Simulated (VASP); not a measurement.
# MnFeC4N4 (P4/mmm) in VASP: single point with PBE

Aim: the single point of MnFeC4N4 with PBE.

Everything below comes from runs of VASP 6.6.1. Logs are shortened: lines on timing, memory, paths and dates and some standing lists are left out, and cuts for length are marked.

**1. The cell of the first run**

Symmetry: P4/mmm, No. 123, tetragonal system. The conventional cell has a = 7.266 Å, b = 7.266 Å, c = 3.562 Å, α = 90.00°, β = 90.00°, γ = 90.00°. Mn (site symmetry 4/mmm) has 4 C at 1.94 Å within 2.6 Å. Fe (site symmetry 4/mmm) has 4 N at 2.03 Å within 2.7 Å. Within 1.6 Å of C (site symmetry m2m) lie 1 N at 1.17 Å. N (site symmetry m2m) has 1 C at 1.17 Å within 1.6 Å.

**2. Single point, PBE, collinear spin, ferromagnetic start**

The input, INCAR:

```
SYSTEM = MnFeC4N4
PREC = Accurate ; ENCUT = 520
EDIFF = 1E-7 ; ISMEAR = 0
SIGMA = 0.1 ; LREAL = .FALSE.
LASPH = .TRUE. ; NELM = 150
ALGO = Normal ; ISIF = 2
LWAVE = .FALSE. ; LCHARG = .FALSE.
ISPIN = 2 ; MAGMOM = 4 4 0 0 0 0 0 0 0 0
LORBIT = 11 ; LMAXMIX = 4
GGA = PE ; NBANDS = 44
```

The input, KPOINTS:

```
Automatic mesh
0
G
  4 4 6
  0 0 0
```

The input, POSCAR:

```
MnFeC4N4
1.0
    7.2662292800      0.0000000000      0.0000000000
    0.0000000000      7.2662292800      0.0000000000
    0.0000000000      0.0000000000      3.5624227800
Mn Fe C N
1 1 4 4
Direct
    0.0000000000      0.0000000000      0.0000000000
    0.5000000000      0.5000000000      0.0000000000
    0.1885947800      0.8114052200      0.0000000000
    0.8114052200      0.1885947800      0.0000000000
    0.1885947800      0.1885947800      0.0000000000
    0.8114052200      0.8114052200      0.0000000000
    0.3024523200      0.6975476800      0.0000000000
    0.6975476800      0.3024523200      0.0000000000
    0.3024523200      0.3024523200      0.0000000000
    0.6975476800      0.6975476800      0.0000000000
```

Potentials or basis: VASP PAW PBE potentials, release 64 (Mn_pv, Fe, C, N).

The run is started by

```console
> cat potpaw_PBE.64/Mn_pv/POTCAR potpaw_PBE.64/Fe/POTCAR potpaw_PBE.64/C/POTCAR potpaw_PBE.64/N/POTCAR > POTCAR
> mpirun -np 1 vasp_std > vasp.out
```

OUTCAR:

```text
SYSTEM = MnFeC4N4
   PREC = Accurate
   ENCUT = 520
   EDIFF = 1E-7
   ISMEAR = 0
   LREAL = .FALSE.
   LASPH = .TRUE.
   NELM = 150
   ISIF = 2
   ISPIN = 2
   LORBIT = 11
   GGA = PE

 ion  position               nearest neighbor table
   1  0.000  0.000  0.000-   3 1.94   4 1.94   5 1.94   6 1.94
   2  0.500  0.500  0.000-   7 2.03   8 2.03   9 2.03  10 2.03
   3  0.189  0.811  0.000-   7 1.17   1 1.94
   4  0.811  0.189  0.000-   8 1.17   1 1.94
   5  0.189  0.189  0.000-   9 1.17   1 1.94
   6  0.811  0.811  0.000-  10 1.17   1 1.94
   7  0.302  0.698  0.000-   3 1.17   2 2.03
   8  0.698  0.302  0.000-   4 1.17   2 2.03
   9  0.302  0.302  0.000-   5 1.17   2 2.03
  10  0.698  0.698  0.000-   6 1.17   2 2.03

  LATTYP: Found a simple tetragonal cell.
 ALAT       =     7.2662292800
 C/A-ratio  =     0.4902711768

  Lattice vectors:

 A1 = (   7.2662292800,   0.0000000000,   0.0000000000)
 A2 = (   0.0000000000,   7.2662292800,   0.0000000000)
 A3 = (   0.0000000000,   0.0000000000,   3.5624227800)

Analysis of symmetry for initial positions (statically):
=====================================================================
 Subroutine PRICEL returns:
 Original cell was already a primitive cell.

 Routine SETGRP: Setting up the symmetry group for a
 simple tetragonal supercell.

 Subroutine GETGRP returns: Found 16 space group operations
 (whereof 16 operations were pure point group operations)
 out of a pool of 16 trial point group operations.

The static configuration has the point symmetry D_4h.

Analysis of symmetry for dynamics (positions and initial velocities):
=====================================================================
 Subroutine PRICEL returns:
 Original cell was already a primitive cell.

 Routine SETGRP: Setting up the symmetry group for a
 simple tetragonal supercell.

 Subroutine GETGRP returns: Found 16 space group operations
 (whereof 16 operations were pure point group operations)
 out of a pool of 16 trial point group operations.

The dynamic configuration has the point symmetry D_4h.

Analysis of structural, dynamic, and magnetic symmetry:
=====================================================================
 Subroutine PRICEL returns:
 Original cell was already a primitive cell.

 Routine SETGRP: Setting up the symmetry group for a
 simple tetragonal supercell.

 Subroutine GETGRP returns: Found 16 space group operations
 (whereof 16 operations were pure point group operations)
 out of a pool of 16 trial point group operations.

[... 164 lines left out ...]

 val. band max:       -0.3967248037   @ k =   0.5000   0.0000   0.3333
 cond. band min:      -0.3773464650   @ k =   0.5000   0.0000   0.5000
 fundamental gap:      0.0193783387
 Fermi energy:        -0.3940989157

 spin component 1

 k-point     1 :       0.0000    0.0000    0.0000
  band No.  band energies     occupation
      1     -50.4394      1.00000
      2     -50.2122      1.00000
      3     -50.2122      1.00000
      4     -18.4681      1.00000
      5     -18.3141      1.00000
      6     -18.3141      1.00000
[... 1021 lines left out ...]
     39       4.3467      0.00000
     40       4.3501      0.00000
 Fermi energy:        -0.3940989157

 spin component 2

 k-point     1 :       0.0000    0.0000    0.0000
  band No.  band energies     occupation
      1     -47.4187      1.00000
      2     -47.4187      1.00000
      3     -46.8318      1.00000
      4     -18.4159      1.00000
      5     -18.2634      1.00000
      6     -18.2634      1.00000
[... 1021 lines left out ...]
     39       4.4225      0.00000
     40       4.8966      0.00000
 [bands above 40 left out]

------------------------ aborting loop because EDIFF is reached ----------------------------------------

  FORCE on cell =-STRESS in cart. coord.  units (eV):
  Direction    XX          YY          ZZ          XY          YZ          ZX
  --------------------------------------------------------------------------------------
  -------------------------------------------------------------------------------------
  Total       -5.4575332     -5.4575332      1.1854194      0.0000000      0.0000000     -0.0000000
  in kB      -46.4882627    -46.4882627     10.0976185      0.0000000      0.0000000     -0.0000000
  external PRESSURE =     -27.6263023 kB  Pullay stress =       0.0000000 kB

 VOLUME and BASIS-vectors are now :
 -----------------------------------------------------------------------------
  energy-cutoff  :      520.00
  volume of cell :      188.09
      direct lattice vectors                 reciprocal lattice vectors
     7.266229280  0.000000000  0.000000000     0.137622963  0.000000000  0.000000000
     0.000000000  7.266229280  0.000000000     0.000000000  0.137622963  0.000000000
     0.000000000  0.000000000  3.562422780     0.000000000  0.000000000  0.280707839

 POSITION                                       TOTAL-FORCE (eV/Angst)
 -----------------------------------------------------------------------------------
      0.00000      0.00000      0.00000        -0.000000      0.000000     -0.000000
      3.63311      3.63311      0.00000        -0.000000      0.000000     -0.000000
      1.37037      5.89586      0.00000        -0.111813      0.111813      0.000000
      5.89586      1.37037      0.00000         0.111813     -0.111813     -0.000000
      1.37037      1.37037      0.00000        -0.111813     -0.111813     -0.000000
      5.89586      5.89586      0.00000         0.111813      0.111813      0.000000
      2.19769      5.06854      0.00000         1.584740     -1.584740      0.000000
      5.06854      2.19769      0.00000        -1.584740      1.584740     -0.000000
      2.19769      2.19769      0.00000         1.584740      1.584740      0.000000
      5.06854      5.06854      0.00000        -1.584740     -1.584740     -0.000000
 -----------------------------------------------------------------------------------
    total drift:                                0.000000      0.000000      0.000000

  FREE ENERGIE OF THE ION-ELECTRON SYSTEM (eV)
  ---------------------------------------------------
  free  energy   TOTEN  =       -82.8553616163 eV

  energy  without entropy=      -82.8308419516  energy(sigma->0) =      -82.84310178

 total charge

# of ion       s       p       d       tot
------------------------------------------
    1        0.363   6.424   5.030  11.817
    2        0.312   0.389   6.156   6.857
    3        0.956   1.645   0.000   2.601
    4        0.956   1.645   0.000   2.601
    5        0.956   1.645   0.000   2.601
    6        0.956   1.645   0.000   2.601
    7        1.293   2.575   0.000   3.868
    8        1.293   2.575   0.000   3.868
    9        1.293   2.575   0.000   3.868
   10        1.293   2.575   0.000   3.868
--------------------------------------------------
tot          9.672  23.693  11.186  44.551

 magnetization (x)

# of ion       s       p       d       tot
------------------------------------------
    1        0.047   0.026   2.846   2.919
    2        0.037   0.007   1.772   1.817
    3       -0.013  -0.043   0.000  -0.056
    4       -0.013  -0.043   0.000  -0.056
    5       -0.013  -0.043   0.000  -0.056
    6       -0.013  -0.043   0.000  -0.056
    7       -0.002   0.044   0.000   0.042
    8       -0.002   0.044   0.000   0.042
    9       -0.002   0.044   0.000   0.042
   10       -0.002   0.044   0.000   0.042
--------------------------------------------------
tot          0.024   0.037   4.618   4.679
```

stdout:

```text
POSCAR found type information on POSCAR MnFeC N
 POSCAR found :  4 types and      10 ions
 scaLAPACK will be used
 LDA part: xc-table for (Slater+PW92), standard interpolation
 POSCAR, INCAR and KPOINTS ok, starting setup
 FFT: planning ... GRIDC
 FFT: planning ... GRID_SOFT
 FFT: planning ... GRID
 WAVECAR not read
 entering main loop
```

It took 15 min on 1 thread of Intel Xeon 8259CL, shared host; peak memory 0.55 GiB.

Results:

* Free energy: -82.8554 eV
* Pressure: -2.8 GPa
* Largest force: 2.241 eV/Å
* Band gap on the k mesh: zero (filled and empty bands overlap)
* Net moment: 5.00 μB per cell
* Site moments: Mn +2.92; Fe +1.82; C -0.06; N +0.04 μB
* Valence electrons inside the program's atomic spheres: Mn 11.82; Fe 6.86; C 2.60; N 3.87

Forces in eV/Å, atoms in the order of the input:
```
Mn   0.000  0.000  0.000
Fe   0.000  0.000  0.000
C   -0.112  0.112  0.000
C    0.112 -0.112  0.000
C   -0.112 -0.112  0.000
C    0.112  0.112  0.000
N    1.585 -1.585  0.000
N   -1.585  1.585  0.000
N    1.585  1.585  0.000
N   -1.585 -1.585  0.000
```

Caveat: the stress differs along the axes, from -5 to 1 GPa; the run started ferromagnetic, and an antiferromagnetic order may lie lower in energy; forces of over 1 eV/Å act on the atoms, so gaps and moduli don't describe the material at rest.
